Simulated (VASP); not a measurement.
# SiC (zincblende type) (F-43m) in VASP: single point with LDA

Aim: the single point of SiC (zincblende type) with LDA.

All numbers are computed with VASP 6.6.1; they aren't measurements. Logs are shortened: lines on timing, memory, paths and dates and some standing lists are left out, and cuts for length are marked.

## 1. The cell of the first run

The structure is cubic, space group F-43m (No. 216). The conventional cell has a = 4.148 Å, b = 4.148 Å, c = 4.148 Å, α = 90.00°, β = 90.00°, γ = 90.00°. Si (site symmetry -43m) has 4 C at 1.80 Å within 2.4 Å. Within 2.4 Å of C (site symmetry -43m) lie 4 Si at 1.80 Å.

## 2. Single point, LDA (8.92 Å³/atom)

Contents of INCAR:

```
  PREC = Accurate
  ENCUT = 600
  EDIFF = 1E-6
  ISMEAR = -1
  SIGMA = 0.05
  LREAL = False
  LASPH = True
  NELM = 120
  ALGO = Normal
  ISIF = 2
  LWAVE = False
  LCHARG = False
  GGA = CA
  NBANDS = 11
  GGA_COMPAT = False
```

Contents of KPOINTS:

```
Automatic mesh
0
Gamma
  17 17 17
```

Contents of POSCAR:

```
SiC
1.0
    0.0000000000      2.0741395558      2.0741395558
    2.0741395558      0.0000000000      2.0741395558
    2.0741395558      2.0741395558      0.0000000000
Si C
1 1
Direct
    0.0000000000      0.0000000000      0.0000000000
    0.2500000000      0.2500000000      0.2500000000
```

Potentials or basis: VASP PAW LDA potentials, release 64 (Si, C).

The run is started by

```console
> cat potpaw_LDA.64/Si/POTCAR potpaw_LDA.64/C/POTCAR > POTCAR
> mpirun -np 1 vasp_std > vasp.out
```

OUTCAR:

```text
PREC = Accurate
   ENCUT = 600
   EDIFF = 1E-6
   ISMEAR = -1
   LREAL = False
   LASPH = True
   NELM = 120
   ISIF = 2
   GGA = CA

 ion  position               nearest neighbor table
   1  0.000  0.000  0.000-   2 1.80   2 1.80   2 1.80   2 1.80
   2  0.250  0.250  0.250-   1 1.80   1 1.80   1 1.80   1 1.80

  LATTYP: Found a face centered cubic cell.
 ALAT       =     4.1482791116

  Lattice vectors:

 A1 = (   0.0000000000,   2.0741395558,   2.0741395558)
 A2 = (   2.0741395558,   0.0000000000,   2.0741395558)
 A3 = (   2.0741395558,   2.0741395558,   0.0000000000)

Analysis of symmetry for initial positions (statically):
=====================================================================
 Subroutine PRICEL returns:
 Original cell was already a primitive cell.

 Routine SETGRP: Setting up the symmetry group for a
 face centered cubic supercell.

 Subroutine GETGRP returns: Found 24 space group operations
 (whereof 24 operations were pure point group operations)
 out of a pool of 48 trial point group operations.

The static configuration has the point symmetry T_d .

Analysis of symmetry for dynamics (positions and initial velocities):
=====================================================================
 Subroutine PRICEL returns:
 Original cell was already a primitive cell.

 Routine SETGRP: Setting up the symmetry group for a
 face centered cubic supercell.

 Subroutine GETGRP returns: Found 24 space group operations
 (whereof 24 operations were pure point group operations)
 out of a pool of 48 trial point group operations.

The dynamic configuration has the point symmetry T_d .

 Subroutine INISYM returns: Found 24 space group operations
 (whereof 24 operations are pure point group operations),
 and found     1 'primitive' translations

----------------------------------------------------------------------------------------

                                     Primitive cell

  volume of cell :      17.8461

  direct lattice vectors                    reciprocal lattice vectors
     0.000000000  2.074139556  2.074139556    -0.241063818  0.241063818  0.241063818
     2.074139556  0.000000000  2.074139556     0.241063818 -0.241063818  0.241063818
     2.074139556  2.074139556  0.000000000     0.241063818  0.241063818 -0.241063818

  length of vectors
     2.933276290  2.933276290  2.933276290     0.417534780  0.417534780  0.417534780

  position of ions in fractional coordinates (direct lattice)
     0.000000000  0.000000000  0.000000000
     0.250000000  0.250000000  0.250000000

  ion indices of the primitive-cell ions
   primitive index   ion index
                 1           1
                 2           2

----------------------------------------------------------------------------------------

 KPOINTS: Automatic mesh

Automatic generation of k-mesh.
 Grid dimensions read from file:
 generate k-points for:   17   17   17

 Generating k-lattice:

  Cartesian coordinates                     Fractional coordinates (reciprocal lattice)
    -0.014180225  0.014180225  0.014180225     0.058823529  0.000000000  0.000000000
     0.014180225 -0.014180225  0.014180225     0.000000000  0.058823529  0.000000000
     0.014180225  0.014180225 -0.014180225     0.000000000  0.000000000  0.058823529

  Length of vectors
     0.024560869  0.024560869  0.024560869

  Shift w.r.t. Gamma in fractional coordinates (k-lattice)
     0.000000000  0.000000000  0.000000000

 Subroutine IBZKPT returns following result:
 ===========================================

 Found    165 irreducible k-points:

 Following reciprocal coordinates:
            Coordinates               Weight
  0.000000  0.000000  0.000000      1.000000
  0.058824  0.000000  0.000000      8.000000
  0.117647  0.000000  0.000000      8.000000
  0.176471  0.000000  0.000000      8.000000
  0.235294  0.000000  0.000000      8.000000
  0.294118  0.000000  0.000000      8.000000
[... 16 lines left out ...]
 -0.176471  0.058824  0.000000     24.000000
 -0.117647  0.058824  0.000000     24.000000
 [... further k-points ...]
   k-points           NKPTS =    165   k-points in BZ     NKDIM =    165   number of bands    NBANDS=     11
   number of dos      NEDOS =    301   number of ions     NIONS =      2
   total plane-waves  NPLWV =  13824
   dimension x,y,z NGX =    24 NGY =   24 NGZ =   24
   dimension x,y,z NGXF=    48 NGYF=   48 NGZF=   48
   ions per type =               1   1
   NGX,Y,Z   is equivalent  to a cutoff of  13.60, 13.60, 13.60 a.u.
   NGXF,Y,Z  is equivalent  to a cutoff of  27.20, 27.20, 27.20 a.u.
 SYSTEM =  unknown system
   PREC   = accura    normal or accurate (medium, high low for compatibility)
   ISTART =      0    job   : 0-new  1-cont  2-samecut
   ICHARG =      2    charge: 1-file 2-atom 10-const
   ISPIN  =      1    spin polarized calculation?
   LNONCOLLINEAR =      F non collinear calculations
   LSORBIT =      F    spin-orbit coupling
   LASPH  =      T    aspherical Exc in radial PAW
   ENCUT  =  600.0 eV  44.10 Ry    6.64 a.u.   5.86  5.86  5.86*2*pi/ulx,y,z
   NELM   =    120;   NELMIN=  2; NELMDL= -5     # of ELM steps
   EDIFF  = 0.1E-05   stopping-criterion for ELM
   LREAL  =      F    real-space projection
   EDIFFG = 0.1E-04   stopping-criterion for IOM
   NSW    =      0    number of steps for IOM
   IBRION =     -1    ionic relax: 0-MD 1-quasi-New 2-CG
   NFREE  =      0    steps in history (QN), initial steepest desc. (CG)
   ISIF   =      2    stress and relaxation
   ISYM   =      2    0-nonsym 1-usesym 2-fastsym
   POTIM  = 0.5000    time-step for ionic-motion
   TEBEG  =    0.0;   TEEND  =   0.0 temperature during run
   PSTRESS=    0.0 pullay stress
   NELECT =       8.0000    total number of electrons
   NUPDOWN=      -1.0000    fix difference up-down
   EMIN   =  10.00;   EMAX   =-10.00  energy-range for DOS
   EFERMI =   0.00;   METHOD = LEGACY
   ISMEAR =    -1;   SIGMA  =   0.05  broadening in eV -4-tet -1-fermi 0-gaus
   EFERMI_NEDOS =   21; number of points for ismear=-14 and -15
   IALGO  =     38    algorithm
   IMIX   =      4    mixing-type and parameters
     AMIX     =   0.40;   BMIX     =  1.00
     AMIX_MAG =   1.60;   BMIX_MAG =  1.00
  volume/ion in A,a.u.               =       8.92        60.22
  Fermi-wavevector in a.u.,A,eV,Ry     =   1.252921  2.367676 21.358559  1.569810
  Thomas-Fermi vector in A             =   2.386798
   LORBIT       =      0    0 simple, 1 ext, 2 COOP (PROOUT), +10 PAW based schemes
   GGA     = CA    functional components
   LHFCALC =     F    Hartree Fock is set to
   AEXX    =    0.0000 exact exchange contribution
   IVDW    =     0    specifies the selected vdW correction
   LEPSILON=     F    determine dielectric tensor
   LRPA    =     F    only Hartree local field effects (RPA)
 non-spin polarized calculation
  energy-cutoff  :      600.00
  volume of cell :       17.85
 maximum number of plane-waves:       609
   NGX = 11   NGY = 11   NGZ = 11

 number of electron       8.0000000 magnetization

 Free energy of the ion-electron system (eV)
  ---------------------------------------------------
  ext. energy  EPLUGINS =         0.00000000
  ---------------------------------------------------
  free energy    TOTEN  =       -16.38015619 eV

  energy without entropy =      -16.38015615  energy(sigma->0) =      -16.38015617

 E-fermi :  10.4747     XC(G=0): -12.1987

 val. band max:        9.8311057344   @ k =   0.0000   0.0000   0.0000
 cond. band min:      11.0439289761   @ k =   0.4706   0.4706   0.0000
 fundamental gap:      1.2128232417
 Fermi energy:        10.4747358595

 k-point     1 :       0.0000    0.0000    0.0000
  band No.  band energies     occupation
      1      -6.6851      2.00000
      2       9.8311      1.99999
      3       9.8311      1.99999
      4       9.8311      1.99999
      5      17.8970      0.00000
      6      18.1210      0.00000
      7      18.1210      0.00000
      8      18.1210      0.00000
      9      25.1904      0.00000
     10      25.1904      0.00000
     11      28.2073      0.00000

 k-point     2 :       0.0588    0.0000    0.0000
  band No.  band energies     occupation
      1      -6.6089      2.00000
      2       9.4513      2.00000
      3       9.7817      2.00000
      4       9.7817      2.00000
      5      17.8585      0.00000
      6      18.2213      0.00000
      7      18.2213      0.00000
      8      18.3529      0.00000
      9      24.6815      0.00000
     10      24.6815      0.00000
     11      27.6558      0.00000

 k-point     3 :       0.1176    0.0000    0.0000
  band No.  band energies     occupation
      1      -6.3813      2.00000
      2       8.4631      2.00000
      3       9.6470      2.00000
      4       9.6470      2.00000
      5      17.6754      0.00000
      6      18.4638      0.00000
      7      18.4638      0.00000
      8      18.9899      0.00000
      9      23.8809      0.00000
     10      23.8809      0.00000
     11      27.0293      0.00000

 k-point     4 :       0.1765    0.0000    0.0000
  band No.  band energies     occupation
      1      -6.0051      2.00000
      2       7.1353      2.00000
      3       9.4607      2.00000
      4       9.4607      2.00000
      5      17.4241      0.00000
      6      18.6734      0.00000
      7      18.6734      0.00000
      8      19.7331      0.00000
      9      23.4214      0.00000
     10      23.4214      0.00000
     11      26.4991      0.00000
[... 239 lines left out ...]
 k-point    22 :      -0.2353    0.0588    0.0000
  band No.  band energies     occupation
      1      -5.2168      2.00000
      2       5.1953      2.00000
      3       8.6314      2.00000
      4       9.4007      2.00000
      5      17.2426      0.00000
      6      18.4586      0.00000
      7      18.6530      0.00000
      8      20.4132      0.00000
      9      22.8578      0.00000
     10      24.7449      0.00000
     11      26.8358      0.00000

 k-point    23 :      -0.1765    0.0588    0.0000
  band No.  band energies     occupation
      1      -5.7810      2.00000
      2       6.6592      2.00000
      3       8.8500      2.00000
      4       9.6025      2.00000
      5      17.4759      0.00000
      6      18.5526      0.00000
      7      18.8175      0.00000
      8      19.9087      0.00000
      9      22.5117      0.00000
     10      24.2142      0.00000
     11      27.0389      0.00000

 k-point    24 :      -0.1176    0.0588    0.0000
  band No.  band energies     occupation
      1      -6.2051      2.00000
      2       8.0038      2.00000
      3       9.1162      2.00000
      4       9.7546      2.00000
      5      17.6994      0.00000
      6      18.4181      0.00000
      7      18.5830      0.00000
      8      19.4273      0.00000
      9      22.8469      0.00000
     10      24.1823      0.00000
     11      27.5532      0.00000

 [... further k-points ...]

------------------------ aborting loop because EDIFF is reached ----------------------------------------

  FORCE on cell =-STRESS in cart. coord.  units (eV):
  Direction    XX          YY          ZZ          XY          YZ          ZX
  --------------------------------------------------------------------------------------
  -------------------------------------------------------------------------------------
  Total        4.2080760      4.2080760      4.2080760      0.0000000      0.0000000      0.0000000
  in kB      377.7898137    377.7898137    377.7898137      0.0000000      0.0000000      0.0000000
  external PRESSURE =     377.7898137 kB  Pullay stress =       0.0000000 kB

 VOLUME and BASIS-vectors are now :
 -----------------------------------------------------------------------------
  energy-cutoff  :      600.00
  volume of cell :       17.85
      direct lattice vectors                 reciprocal lattice vectors
     0.000000000  2.074139556  2.074139556    -0.241063818  0.241063818  0.241063818
     2.074139556  0.000000000  2.074139556     0.241063818 -0.241063818  0.241063818
     2.074139556  2.074139556  0.000000000     0.241063818  0.241063818 -0.241063818

 POSITION                                       TOTAL-FORCE (eV/Angst)
 -----------------------------------------------------------------------------------
      0.00000      0.00000      0.00000         0.000000      0.000000      0.000000
      1.03707      1.03707      1.03707        -0.000000     -0.000000     -0.000000
 -----------------------------------------------------------------------------------
    total drift:                                0.000000      0.000000      0.000000

  FREE ENERGIE OF THE ION-ELECTRON SYSTEM (eV)
  ---------------------------------------------------
  free  energy   TOTEN  =       -16.3801561920 eV

  energy  without entropy=      -16.3801561526  energy(sigma->0) =      -16.38015617
```

Wall time 22 s (1 thread of Intel Xeon 8481C, shared host); peak memory 0.15 GiB.

Results:

```
Free energy            : -16.3802 eV
Pressure               : 37.8 GPa
Band gap on the k mesh : 1.21 eV (least direct gap 4.67 eV)
```

Caveat: the cell stands under pressure; an odd mesh through Γ misses points on the zone boundary, where band edges can lie.
